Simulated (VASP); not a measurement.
Here is a VASP 6.6.1 calculation.

File POSCAR:

```
KCl
1.0
    3.2093994000      3.2093994000      0.0000000000
   -3.2093994000      3.2093994000      0.0000000000
    0.0000000000      3.2093994000      3.1087123600
K Cl
1 1
Direct
    0.0000000000      0.0000000000      0.0000000000
    0.5000000000      0.5000000000      0.0000000000
```

Contents of INCAR.step1:

```
  ALGO = Normal
  EDIFF = 1E-5
  ENCUT = 550
  GGA = PE
  GGA_COMPAT = False
  ISMEAR = 0
  LASPH = True
  LCHARG = False
  LREAL = False
  LWAVE = True
  NBANDS = 15
  NELM = 120
  PREC = Accurate
  SIGMA = 0.01
```

File INCAR.step2:

```
  ALGO = Normal
  EDIFF = 1E-6
  ENCUT = 550
  GGA_COMPAT = False
  ISIF = 2
  ISMEAR = 0
  ISTART = 1
  LASPH = True
  LCHARG = False
  LMIXTAU = True
  LREAL = False
  LWAVE = False
  METAGGA = R2SCAN
  NBANDS = 15
  NELM = 120
  PREC = Accurate
  SIGMA = 0.01
```

File KPOINTS:

```
k-points
0
Gamma
  6 6 6
```

Potentials or basis: VASP PAW PBE potentials, release 64 (K_sv, Cl).

Command:

```console
$ cat potpaw_PBE.64/K_sv/POTCAR potpaw_PBE.64/Cl/POTCAR > POTCAR
$ cp INCAR.step1 INCAR
$ mpirun -np 1 vasp_std > vasp.out
$ cp INCAR.step2 INCAR
$ mpirun -np 1 vasp_std > vasp.out
```

Q: Predict the band gap on the k mesh.

A: 5.72 eV.

Q: What does it give for the pressure?

A: -0.4 GPa.

Stress tensor (GPa, compression positive):
```
-0.85  0.00  0.00
 0.00 -0.85  0.00
 0.00  0.00  0.35
```

Caveat: the cell differs from its parent crystal (in-plane strain +0.02); the PAW data sets were made with another functional, which shifts forces and pressure a little.

The r2SCAN single point behind this (2 atoms in its input) took 3.8 min on one MPI rank of Intel Xeon 8259CL. The host was shared with other jobs.
